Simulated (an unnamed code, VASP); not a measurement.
# One calculation of K2C, two programs

Contents of INCAR:

```
SYSTEM = K2C
ALGO = Normal
EDIFF = 1E-7
ENCUT = 520
GGA = PE
ISIF = 2
ISMEAR = 0
LASPH = .True.
LCHARG = .False.
LREAL = .False.
LWAVE = .False.
NBANDS = 31
NELM = 100
PREC = Accurate
SIGMA = 0.1
```

KPOINTS

```
k-points
0
Gamma
  4 4 4
  0 0 0
```

The input POSCAR:

```
K2C
1.0
    6.3810240400      0.0000000000      0.0000000000
    0.0000000000      6.3810240400      0.0000000000
    0.0000000000      0.0000000000      3.8505645000
K C
4 2
Direct
    0.2201221300      0.2201221300      0.6017487600
    0.7798778700      0.7798778700      0.6017487600
    0.7798778700      0.2201221300      0.6017487600
    0.2201221300      0.7798778700      0.6017487600
    0.5000000000      0.0000000000      0.8209093000
    0.0000000000      0.5000000000      0.8209093000
```

Input for the unnamed code:

```yaml
crystal:
  lattice:
    - [6.38102404, 0.0, 0.0]
    - [0.0, 6.38102404, 0.0]
    - [0.0, 0.0, 3.8505645]
  atoms:
    - { symbol: K, position: [0.22012213, 0.22012213, 0.60174876] }
    - { symbol: K, position: [0.77987787, 0.77987787, 0.60174876] }
    - { symbol: K, position: [0.77987787, 0.22012213, 0.60174876] }
    - { symbol: K, position: [0.22012213, 0.77987787, 0.60174876] }
    - { symbol: C, position: [0.5, 0.0, 0.8209093] }
    - { symbol: C, position: [0.0, 0.5, 0.8209093] }
basis:
  ecutwfc: 420
kpoints:
  mp_grid: { grid: [4, 4, 4] }
hamiltonian:
  xc: pbe
scf:
  occupations: { method: gaussian, width: 0.1 }
  lower_state_search: "off"
output:
  forces: true
  stress: true
  eigenvalues: true
```

Alike in both runs: task single point; functional PBE; k mesh 4 × 4 × 4; occupations gaussian, width 0.1 eV; no spin polarisation.

|  | VASP | unnamed code |
| --- | --- | --- |
| version | VASP 6.6.1 | unnamed code |
| potentials or method | VASP PAW PBE potentials, release 64 (K_sv, C) | scalar-relativistic, plane waves, PAW |
| plane-wave cutoff (eV) | 520 | 420 |
| valence electrons in the cell | 44 | 44 |

```csv
,VASP,unnamed code,unnamed code less VASP
gap on the k mesh at the Fermi level (eV),none,none,-
pressure (GPa),11.0,10.7,-0.28
"traceless stress, the component that is largest in VASP (GPa)",-8.86,-8.65,+0.209
rms of the force components (eV/Å),0.896,0.877,-0.0189
```

Atom by atom the forces differ by 0.019 eV/Å (rms over components). A gap of «none» marks a metal or a gap that the smearing closes.

The k mesh is coarse, so the values compare programs but aren't converged.

How long it took:

|  | unnamed code | VASP |
| --- | --- | --- |
| wall time | 14 s | not given |
| run on | 1 thread | 1 core |
| processor | Intel Xeon at 2.5 GHz (Skylake/Cascade Lake) | AMD EPYC 7R13 (Zen 3) |
| launch command | `dft run input.yaml --threads 1 --pin off --max-ram 2560MiB --backend cpu --events-out ev --progress --plain --runs-dir out` | `mpirun -np 1 vasp_std > vasp.out` |

Each run was timed once on a host shared with other jobs, which can slow it. A time includes anything else that the run computed. The unnamed code was a development build.
